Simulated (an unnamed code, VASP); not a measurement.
**One calculation of TaAs, two programs**

Contents of INCAR:

```
SYSTEM = TaAs
PREC = Accurate ; ENCUT = 520
EDIFF = 1E-7 ; ISMEAR = 0
SIGMA = 0.15 ; LREAL = .False.
LASPH = .True. ; NELM = 80
ALGO = Normal ; ISIF = 2
LWAVE = .False. ; LCHARG = .True.
GGA = PE ; LELF = .True.
LVHAR = .True. ; NBANDS = 24
```

KPOINTS

```
Automatic mesh
0
Gamma
  20 20 20
  0 0 0
```

POSCAR

```
TaAs
1.0
   -1.6621906417      1.6621906417      5.8672939475
    1.6621906417     -1.6621906417      5.8672939475
    1.6621906417      1.6621906417     -5.8672939475
Ta As
2 2
Direct
    0.5001741996      0.0001741996      0.5000000000
    0.7501741996      0.7501741996      0.0000000000
    0.0824252204      0.5824252204      0.5000000000
    0.3324252204      0.3324252204      0.0000000000
```

Input for the unnamed code:

```yaml
crystal:
  lattice:
    - [-1.6621906417, 1.6621906417, 5.8672939475]
    - [1.6621906417, -1.6621906417, 5.8672939475]
    - [1.6621906417, 1.6621906417, -5.8672939475]
  atoms:
    - { symbol: Ta, position: [0.5001741996, 0.0001741996, 0.5] }
    - { symbol: Ta, position: [0.7501741996, 0.7501741996, 0.0] }
    - { symbol: As, position: [0.0824252204, 0.5824252204, 0.5] }
    - { symbol: As, position: [0.3324252204, 0.3324252204, 0.0] }
basis:
  ecutwfc: 420
kpoints:
  mp_grid: { grid: [20, 20, 20] }
hamiltonian:
  xc: pbe
scf:
  occupations: { method: gaussian, width: 0.15 }
output:
  forces: true
  stress: true
  eigenvalues: true
```

Change from the starting cell: strain -0.040 along x and y, +0.000 along z, atoms carried along.

Alike in both runs: task single point; functional PBE; k mesh 20 × 20 × 20; occupations gaussian, width 0.15 eV; no spin polarisation.

|  | VASP | unnamed code |
| --- | --- | --- |
| version | VASP 6.6.1 | unnamed code |
| potentials or method | VASP PAW PBE potentials, release 64 (Ta_pv, As) | scalar-relativistic, plane waves, PAW |
| plane-wave cutoff (eV) | 520 | 420 |
| valence electrons in the cell | 32 | 56 |

|  | VASP | unnamed code | unnamed code less VASP |
| --- | --- | --- | --- |
| gap on the k mesh at the Fermi level (eV) | none | none | - |
| pressure (GPa) | 19.1 | 18.4 | -0.71 |
| traceless stress, the component that is largest in VASP (GPa) | -7.67 | -7.55 | +0.114 |
| rms of the force components (eV/Å) | 0.213 | 0.211 | -0.0020 |

Atom by atom the forces differ by 0.002 eV/Å (rms over components). A gap of «none» marks a metal or a gap that the smearing closes. VASP's potentials hold 32 valence electrons a cell and the unnamed code's 56, so a difference there can come from the potentials and not from the codes.

Spin-orbit coupling is off throughout.

Run times:

- unnamed code: 27 s of wall time on 2 threads of an Intel Xeon 6975P-C (Granite Rapids), started by `dft run input.yaml --threads 2 --pin off --max-ram 5120MiB --backend cpu --events-out ev --progress --plain --runs-dir out`.

Each run was timed once on a host shared with other jobs, which can slow it. A time includes anything else that the run computed. The unnamed code was a development build. These times show the scale of the cost.
